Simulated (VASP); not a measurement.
Ni:

```
Ni
1.0
    -1.76668   -3.53336   -1.76668
    -1.76668    0.00000   -1.76668
     1.76668    0.00000   -1.76668
Ni
2
Cartesian
  0.0000 0.0000 0.0000
  0.0000 -1.7667 -1.7667
```

Base run:

```yaml
Program: VASP 6.6.1
Functional: PBE
Potentials_or_basis: VASP PAW PBE potentials, release 64 (Ni)
Cutoff: 520 eV
k_mesh: 8 × 14 × 12
Occupations: fermi-dirac, width 0.05 eV
Spin: collinear spin, ferromagnetic start
Starting_moments: "[0.4, 0.4] μB"
```

Its results: pressure -2.3 GPa; net moment 1.27 μB per cell; site moments Ni +0.65 μB.

The run is repeated on the same cell with these changes: spin from collinear spin, ferromagnetic start to collinear spin, antiferromagnetic start; moments at the start from [0.4, 0.4] to [2.0, -2.0]. What comes out?

Pressure -3.4 GPa; net moment 0.00 μB per cell; site moments Ni +0.11, -0.11 μB.

Caveats: the cell stands under tension (at least some runs).

Time and hardware: of two timed runs behind this (PBE single point; inputs of 2 atoms), the shorter took 16 min of wall time and the longer 20 min, on one MPI rank of Intel Xeon 8259CL. Launch command: `mpirun -np 1 vasp_std > vasp.out`. The hosts were shared, so the times are rough.
